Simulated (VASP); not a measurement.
A run of VASP 6.6.1:

Contents of INCAR:

```
SYSTEM = Ag
PREC     = Accurate       ! precision mode
ENCUT    = 500            ! plane-wave cutoff, eV
EDIFF    = 1E-6           ! SCF threshold, eV
ISMEAR   = -1             ! smearing method
SIGMA    = 0.15           ! smearing width, eV
LREAL    = .FALSE.        ! projectors in reciprocal space
LASPH    = .TRUE.         ! aspherical terms in the spheres
NELM     = 120            ! most SCF steps
ALGO     = Normal         ! electronic algorithm
ISIF     = 2              ! what is computed and relaxed
LWAVE    = .FALSE.        ! write WAVECAR
LCHARG   = .FALSE.        ! write CHGCAR
NBANDS   = 12             ! bands
GGA_COMPAT= .FALSE.
```

File KPOINTS:

```
regular mesh
0
G
  16 16 16
  0 0 0
```

Contents of POSCAR:

```
Ag
1.0
    0.0000000000      2.0011763467      2.0011763467
    2.0011763467      0.0000000000      2.0011763467
    2.0011763467      2.0011763467      0.0000000000
Ag
1
Direct
    0.0000000000      0.0000000000      0.0000000000
```

Potentials or basis: VASP PAW LDA potentials, release 64 (Ag).

The run is started by

```console
$ cat potpaw_LDA.64/Ag/POTCAR > POTCAR
$ mpirun -np 1 vasp_std > vasp.out
```

Hardware: 1 thread of Intel Xeon 8481C, with other jobs on the host.

Task: Estimate the wall time of this run.

Result: It took 20 s on 1 thread of Intel Xeon 8481C, with other jobs on the host, peak memory 0.15 GiB. Counts: scf iterations 11, k points 145.
